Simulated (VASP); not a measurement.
# CdSe (F-43m) in VASP: further runs

The runs below take CdSe through single point, relaxation of cell and atoms, with r2SCAN.

Program: VASP 6.6.1. These are calculated values, not measurements. Logs are shortened: lines on timing, memory, paths and dates and some standing lists are left out, and cuts for length are marked.

## (1) The cell of the first run

It takes space group F-43m (No. 216, cubic). The conventional cell has a = 6.131 Å, b = 6.131 Å, c = 6.131 Å, α = 90.00°, β = 90.00°, γ = 90.00°. Cd (site symmetry -43m) has 4 Se at 2.65 Å within 3.5 Å. Within 3.5 Å of Se (site symmetry -43m) lie 4 Cd at 2.65 Å.

## (2) Single point, r2SCAN

The input, POSCAR:

```
CdSe
1.0
    0.0000000000      3.0654653115      3.0654653115
    3.0654653115      0.0000000000      3.0654653115
    3.0654653115      3.0654653115      0.0000000000
Cd Se
1 1
Direct
    0.0000000000      0.0000000000      0.0000000000
    0.7500000000      0.7500000000      0.7500000000
```

The input, INCAR.step1:

```
SYSTEM = CdSe
  PREC = Accurate
  ENCUT = 520
  ISMEAR = 0
  SIGMA = 0.02
  LREAL = .FALSE.
  LASPH = .TRUE.
  NELM = 100
  NBANDS = 16
  GGA = PE
  ALGO = Normal
  EDIFF = 1E-4
  LWAVE = .TRUE.
  LCHARG = .FALSE.
```

The input, INCAR.step2:

```
SYSTEM = CdSe
  PREC = Accurate
  ENCUT = 520
  EDIFF = 1E-7
  ISMEAR = 0
  SIGMA = 0.02
  LREAL = .FALSE.
  LASPH = .TRUE.
  NELM = 100
  ALGO = Normal
  ISIF = 2
  LWAVE = .FALSE.
  LCHARG = .FALSE.
  METAGGA = R2SCAN
  LMIXTAU = .TRUE.
  NBANDS = 16
  ISTART = 1
```

The input, KPOINTS:

```
Automatic mesh
0
G
  10 10 10
  0 0 0
```

Potentials or basis: VASP PAW PBE potentials, release 64 (Cd, Se).

On the command line:

```
$ cat potpaw_PBE.64/Cd/POTCAR potpaw_PBE.64/Se/POTCAR > POTCAR
$ cp INCAR.step1 INCAR
$ mpirun -np 1 vasp_std > vasp.out
$ cp INCAR.step2 INCAR
$ mpirun -np 1 vasp_std > vasp.out
```

OUTCAR:

```text
SYSTEM = CdSe
   PREC = Accurate
   ENCUT = 520
   EDIFF = 1E-7
   ISMEAR = 0
   LREAL = .FALSE.
   LASPH = .TRUE.
   NELM = 100
   ISIF = 2
   METAGGA = R2SCAN
   ISTART = 1

 ion  position               nearest neighbor table
   1  0.000  0.000  0.000-   2 2.65   2 2.65   2 2.65   2 2.65
   2  0.750  0.750  0.750-   1 2.65   1 2.65   1 2.65   1 2.65

  LATTYP: Found a face centered cubic cell.
 ALAT       =     6.1309306230

  Lattice vectors:

 A1 = (   0.0000000000,   3.0654653115,   3.0654653115)
 A2 = (   3.0654653115,   0.0000000000,   3.0654653115)
 A3 = (   3.0654653115,   3.0654653115,   0.0000000000)

Analysis of symmetry for initial positions (statically):
=====================================================================
 Subroutine PRICEL returns:
 Original cell was already a primitive cell.

 Routine SETGRP: Setting up the symmetry group for a
 face centered cubic supercell.

 Subroutine GETGRP returns: Found 24 space group operations
 (whereof 24 operations were pure point group operations)
 out of a pool of 48 trial point group operations.

The static configuration has the point symmetry T_d .

Analysis of symmetry for dynamics (positions and initial velocities):
=====================================================================
 Subroutine PRICEL returns:
 Original cell was already a primitive cell.

 Routine SETGRP: Setting up the symmetry group for a
 face centered cubic supercell.

 Subroutine GETGRP returns: Found 24 space group operations
 (whereof 24 operations were pure point group operations)
 out of a pool of 48 trial point group operations.

The dynamic configuration has the point symmetry T_d .

 Subroutine INISYM returns: Found 24 space group operations
 (whereof 24 operations are pure point group operations),
 and found     1 'primitive' translations

----------------------------------------------------------------------------------------

                                     Primitive cell

  volume of cell :      57.6128

  direct lattice vectors                    reciprocal lattice vectors
     0.000000000  3.065465312  3.065465312    -0.163107375  0.163107375  0.163107375
     3.065465312  0.000000000  3.065465312     0.163107375 -0.163107375  0.163107375
     3.065465312  3.065465312  0.000000000     0.163107375  0.163107375 -0.163107375

  length of vectors
     4.335222619  4.335222619  4.335222619     0.282510261  0.282510261  0.282510261

  position of ions in fractional coordinates (direct lattice)
     0.000000000  0.000000000  0.000000000
     0.750000000  0.750000000  0.750000000

  ion indices of the primitive-cell ions
   primitive index   ion index
                 1           1
                 2           2

----------------------------------------------------------------------------------------

 KPOINTS: Automatic mesh

Automatic generation of k-mesh.
 Grid dimensions read from file:
 generate k-points for:   10   10   10

 Generating k-lattice:

  Cartesian coordinates                     Fractional coordinates (reciprocal lattice)
    -0.016310737  0.016310737  0.016310737     0.100000000  0.000000000  0.000000000
     0.016310737 -0.016310737  0.016310737     0.000000000  0.100000000  0.000000000
     0.016310737  0.016310737 -0.016310737     0.000000000  0.000000000  0.100000000

  Length of vectors
     0.028251026  0.028251026  0.028251026

  Shift w.r.t. Gamma in fractional coordinates (k-lattice)
     0.000000000  0.000000000  0.000000000

 Subroutine IBZKPT returns following result:
 ===========================================

 Found     47 irreducible k-points:

 Following reciprocal coordinates:
            Coordinates               Weight
  0.000000  0.000000  0.000000      1.000000
  0.100000  0.000000  0.000000      8.000000
  0.200000  0.000000  0.000000      8.000000
  0.300000  0.000000  0.000000      8.000000
  0.400000  0.000000  0.000000      8.000000
  0.500000  0.000000  0.000000      4.000000
[... 16 lines left out ...]
  0.300000  0.300000  0.000000      6.000000
  0.400000  0.300000  0.000000     24.000000
 [... further k-points ...]
   k-points           NKPTS =     47   k-points in BZ     NKDIM =     47   number of bands    NBANDS=     16
   number of dos      NEDOS =    301   number of ions     NIONS =      2
   total plane-waves  NPLWV =  32768
   dimension x,y,z NGX =    32 NGY =   32 NGZ =   32
   dimension x,y,z NGXF=    64 NGYF=   64 NGZF=   64
   ions per type =               1   1
   NGX,Y,Z   is equivalent  to a cutoff of  12.27, 12.27, 12.27 a.u.
   NGXF,Y,Z  is equivalent  to a cutoff of  24.54, 24.54, 24.54 a.u.
 SYSTEM =  CdSe
   PREC   = accura    normal or accurate (medium, high low for compatibility)
   ISTART =      1    job   : 0-new  1-cont  2-samecut
   ICHARG =      0    charge: 1-file 2-atom 10-const
   ISPIN  =      1    spin polarized calculation?
   LNONCOLLINEAR =      F non collinear calculations
   LSORBIT =      F    spin-orbit coupling
   LASPH  =      T    aspherical Exc in radial PAW
   ENCUT  =  520.0 eV  38.22 Ry    6.18 a.u.   8.06  8.06  8.06*2*pi/ulx,y,z
   NELM   =    100;   NELMIN=  2; NELMDL=  0     # of ELM steps
   EDIFF  = 0.1E-06   stopping-criterion for ELM
   LREAL  =      F    real-space projection
   EDIFFG = 0.1E-05   stopping-criterion for IOM
   NSW    =      0    number of steps for IOM
   IBRION =     -1    ionic relax: 0-MD 1-quasi-New 2-CG
   NFREE  =      0    steps in history (QN), initial steepest desc. (CG)
   ISIF   =      2    stress and relaxation
   ISYM   =      2    0-nonsym 1-usesym 2-fastsym
   POTIM  = 0.5000    time-step for ionic-motion
   TEBEG  =    0.0;   TEEND  =   0.0 temperature during run
   PSTRESS=    0.0 pullay stress
   NELECT =      18.0000    total number of electrons
   NUPDOWN=      -1.0000    fix difference up-down
   EMIN   =  10.00;   EMAX   =-10.00  energy-range for DOS
   EFERMI =   0.00;   METHOD = LEGACY
   ISMEAR =     0;   SIGMA  =   0.02  broadening in eV -4-tet -1-fermi 0-gaus
   EFERMI_NEDOS =   21; number of points for ismear=-14 and -15
   IALGO  =     38    algorithm
   IMIX   =      4    mixing-type and parameters
     AMIX     =   0.40;   BMIX     =  1.00
     AMIX_MAG =   1.60;   BMIX_MAG =  1.00
  volume/ion in A,a.u.               =      28.81       194.40
  Fermi-wavevector in a.u.,A,eV,Ry     =   1.110860  2.099221 16.789719  1.234010
  Thomas-Fermi vector in A             =   2.247416
   LORBIT       =      0    0 simple, 1 ext, 2 COOP (PROOUT), +10 PAW based schemes
   METAGGA = R2SCAN    functional components
   LHFCALC =     F    Hartree Fock is set to
   AEXX    =    0.0000 exact exchange contribution
   IVDW    =     0    specifies the selected vdW correction
   LEPSILON=     F    determine dielectric tensor
   LRPA    =     F    only Hartree local field effects (RPA)
 non-spin polarized calculation
 Gauss-broadening in eV      SIGMA  =   0.02
  energy-cutoff  :      520.00
  volume of cell :       57.61
 maximum number of plane-waves:      1572
   NGX = 17   NGY = 17   NGZ = 17

 number of electron      18.0000008 magnetization

 Free energy of the ion-electron system (eV)
  ---------------------------------------------------
  ext. energy  EPLUGINS =         0.00000000
  ---------------------------------------------------
  free energy    TOTEN  =       -35.91596361 eV

  energy without entropy =      -35.91596361  energy(sigma->0) =      -35.91596361

 E-fermi :   0.6064     XC(G=0):  -9.3140

 val. band max:        0.4552567962   @ k =   0.0000   0.0000   0.0000
 cond. band min:       1.4879135617   @ k =   0.0000   0.0000   0.0000
 fundamental gap:      1.0326567654
 Fermi energy:         0.6063973787

 k-point     1 :       0.0000    0.0000    0.0000
  band No.  band energies     occupation
      1     -12.4289      2.00000
      2      -7.6337      2.00000
      3      -7.6337      2.00000
      4      -7.6337      2.00000
      5      -7.2585      2.00000
      6      -7.2585      2.00000
[... 8 lines left out ...]
     15      12.0525      0.00000
     16      12.0525      0.00000

 k-point     2 :       0.1000    0.0000    0.0000
  band No.  band energies     occupation
      1     -12.3951      2.00000
      2      -7.6226      2.00000
      3      -7.6226      2.00000
      4      -7.6018      2.00000
      5      -7.2591      2.00000
      6      -7.2591      2.00000
[... 8 lines left out ...]
     15      11.4270      0.00000
     16      11.4270      0.00000

 k-point     3 :       0.2000    0.0000    0.0000
  band No.  band energies     occupation
      1     -12.3060      2.00000
      2      -7.5951      2.00000
      3      -7.5951      2.00000
      4      -7.4983      2.00000
      5      -7.2584      2.00000
      6      -7.2584      2.00000
[... 8 lines left out ...]
     15      10.9789      0.00000
     16      11.2618      0.00000

 k-point     4 :       0.3000    0.0000    0.0000
  band No.  band energies     occupation
      1     -12.1948      2.00000
      2      -7.5653      2.00000
      3      -7.5653      2.00000
      4      -7.3147      2.00000
      5      -7.2522      2.00000
      6      -7.2522      2.00000
[... 8 lines left out ...]
     15      11.2661      0.00000
     16      11.2661      0.00000
[... 324 lines left out ...]
 k-point    22 :      -0.2000    0.2000    0.0000
  band No.  band energies     occupation
      1     -12.1573      2.00000
      2      -7.5491      2.00000
      3      -7.5324      2.00000
      4      -7.3149      2.00000
      5      -7.2714      2.00000
      6      -7.2003      2.00000
[... 8 lines left out ...]
     15      12.2919      0.00000
     16      13.3819      0.00000

 k-point    23 :       0.3000    0.3000    0.0000
  band No.  band energies     occupation
      1     -12.1191      2.00000
      2      -7.4741      2.00000
      3      -7.4741      2.00000
      4      -7.4278      2.00000
      5      -7.2217      2.00000
      6      -7.2121      2.00000
[... 8 lines left out ...]
     15      12.8076      0.00000
     16      14.8017      0.00000

 k-point    24 :       0.4000    0.3000    0.0000
  band No.  band energies     occupation
      1     -12.0487      2.00000
      2      -7.4641      2.00000
      3      -7.4421      2.00000
      4      -7.3850      2.00000
      5      -7.2159      2.00000
      6      -7.0927      2.00000
[... 8 lines left out ...]
     15      13.2328      0.00000
     16      14.6512      0.00000

 [... further k-points ...]

------------------------ aborting loop because EDIFF is reached ----------------------------------------

  FORCE on cell =-STRESS in cart. coord.  units (eV):
  Direction    XX          YY          ZZ          XY          YZ          ZX
  --------------------------------------------------------------------------------------
  -------------------------------------------------------------------------------------
  Total        0.1110853      0.1110853      0.1110853     -0.0000000      0.0000000      0.0000000
  in kB        3.0892151      3.0892151      3.0892151     -0.0000000      0.0000000      0.0000000
  external PRESSURE =       3.0892151 kB  Pullay stress =       0.0000000 kB

 VOLUME and BASIS-vectors are now :
 -----------------------------------------------------------------------------
  energy-cutoff  :      520.00
  volume of cell :       57.61
      direct lattice vectors                 reciprocal lattice vectors
     0.000000000  3.065465312  3.065465312    -0.163107375  0.163107375  0.163107375
     3.065465312  0.000000000  3.065465312     0.163107375 -0.163107375  0.163107375
     3.065465312  3.065465312  0.000000000     0.163107375  0.163107375 -0.163107375

 POSITION                                       TOTAL-FORCE (eV/Angst)
 -----------------------------------------------------------------------------------
      0.00000      0.00000      0.00000        -0.000000     -0.000000     -0.000000
      4.59820      4.59820      4.59820         0.000000      0.000000      0.000000
 -----------------------------------------------------------------------------------
    total drift:                                0.000003      0.000003      0.000003

  FREE ENERGIE OF THE ION-ELECTRON SYSTEM (eV)
  ---------------------------------------------------
  free  energy   TOTEN  =       -35.9159636125 eV

  energy  without entropy=      -35.9159636125  energy(sigma->0) =      -35.91596361
```

Wall time 63 s (1 thread of Intel Xeon 6975P-C (Granite Rapids), shared host); peak memory 0.21 GiB.

What came out:

```yaml
Free_energy: -35.9160 eV
Pressure: 0.3 GPa
Band_gap_on_the_k_mesh: 1.03 eV
```

Caveat: the PAW data sets were made with another functional, which shifts forces and pressure a little.

## (3) Relaxation of cell and atoms, r2SCAN

This run uses another cell than the first one, of 28.94 Å³/atom.

The input, POSCAR:

```
CdSe
1.0
    0.0000000000      3.0702710000      3.0702710000
    3.0702710000      0.0000000000      3.0702710000
    3.0702710000      3.0702710000      0.0000000000
Cd Se
1 1
Direct
    0.0000000000      0.0000000000      0.0000000000
    0.7500000000      0.7500000000      0.7500000000
```

The input, INCAR.step1:

```
PREC = Accurate
ENCUT = 600
ISMEAR = 0
SIGMA = 0.02
LREAL = F
LASPH = T
NELM = 100
GGA = PE
ALGO = Normal
EDIFF = 1E-4
LWAVE = T
LCHARG = F
```

The input, INCAR.step2:

```
PREC = Accurate
ENCUT = 600
EDIFF = 1E-6
ISMEAR = 0
SIGMA = 0.02
LREAL = F
LASPH = T
NELM = 100
ALGO = Normal
ISIF = 3
LWAVE = F
LCHARG = F
METAGGA = R2SCAN
LMIXTAU = T
IBRION = 2
NSW = 70
EDIFFG = -0.02
ISTART = 1
```

The input, KPOINTS:

```
Automatic mesh
0
Gamma
  10 10 10
```

Potentials or basis: VASP PAW PBE potentials, release 64 (Cd, Se).

On the command line:

```
$ cat potpaw_PBE.64/Cd/POTCAR potpaw_PBE.64/Se/POTCAR > POTCAR
$ cp INCAR.step1 INCAR
$ mpirun -np 1 vasp_std > vasp.out
$ cp INCAR.step2 INCAR
$ mpirun -np 1 vasp_std > vasp.out
```

It took 78 s on 1 thread of Intel Xeon 6975P-C (Granite Rapids), shared host; peak memory 0.24 GiB.

It converged, with:

```
Free energy             : -35.9168 eV
Pressure after relaxing : 0.0 GPa
Band gap on the k mesh  : 1.02 eV
```

Final structure:
```cif
data_structure
_symmetry_space_group_name_H-M 'P 1'
_symmetry_Int_Tables_number 1
_cell_length_a 4.3420
_cell_length_b 4.3420
_cell_length_c 4.3420
_cell_angle_alpha 60.000
_cell_angle_beta 60.000
_cell_angle_gamma 60.000
_cell_volume 57.88
loop_
_atom_site_label
_atom_site_type_symbol
_atom_site_fract_x
_atom_site_fract_y
_atom_site_fract_z
_atom_site_occupancy
Cd1 Cd 0.00000 0.00000 0.00000 1
Se1 Se 0.75000 0.75000 0.75000 1
```

Levels at points of the mesh, in eV from the valence-band top:
| k point | band 5 | band 6 | band 7 | band 8 | band 9 | band 10 | band 11 | band 12 | band 13 |
| --- | --- | --- | --- | --- | --- | --- | --- | --- | --- |
| (0.00, 0.00, 0.00) | -7.71 | -7.71 | 0.00 | 0.00 | 0.00 | 1.02 | 6.47 | 6.47 | 6.47 |
| (0.50, 0.00, 0.00) | -7.68 | -7.42 | -4.26 | -0.72 | -0.72 | 2.82 | 6.92 | 6.92 | 7.73 |
| (0.50, 0.50, 0.00) | -7.65 | -7.36 | -3.95 | -1.79 | -1.79 | 3.51 | 4.13 | 9.55 | 10.79 |

Caveat: the relaxation stopped at its first step, so nothing moved; the PAW data sets were made with another functional, which shifts forces and pressure a little.
